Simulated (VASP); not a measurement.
Here is a VASP 6.6.1 calculation.

INCAR

```
ALGO = Fast ; EDIFF = 1E-6
ENCUT = 520 ; GGA = PE
ISIF = 2 ; ISMEAR = 0
ISPIN = 2 ; LASPH = True
LCHARG = False ; LMAXMIX = 4
LORBIT = 11 ; LREAL = False
LWAVE = False ; MAGMOM = 2.41 0.11
NBANDS = 21 ; NELM = 150
NUPDOWN = 3.0 ; PREC = Accurate
SIGMA = 0.1
```

KPOINTS

```
k-points
0
Gamma
  14 14 14
```

The input POSCAR:

```
MoSe
1.0
    0.0000000000      2.6101627283      2.6101627283
    2.6101627283      0.0000000000      2.6101627283
    2.6101627283      2.6101627283      0.0000000000
Mo Se
1 1
Direct
    0.0000000000      0.0000000000      0.0000000000
    0.5000000000      0.5000000000      0.5000000000
```

Potentials or basis: VASP PAW PBE potentials, release 64 (Mo_sv, Se).

The run is started by

```sh
$ cat potpaw_PBE.64/Mo_sv/POTCAR potpaw_PBE.64/Se/POTCAR > POTCAR
$ mpirun -np 1 vasp_std > vasp.out
```

Predict the pressure.

14.5 GPa.

Caveat: the cell stands under pressure; the total moment is fixed, so each spin has its own Fermi level and the state may be an excited one.

The PBE single point behind this (2 atoms in its input) took 4.1 min of wall time on one MPI rank of virtual AMD Turin. The host was shared with other jobs, which can slow a run.
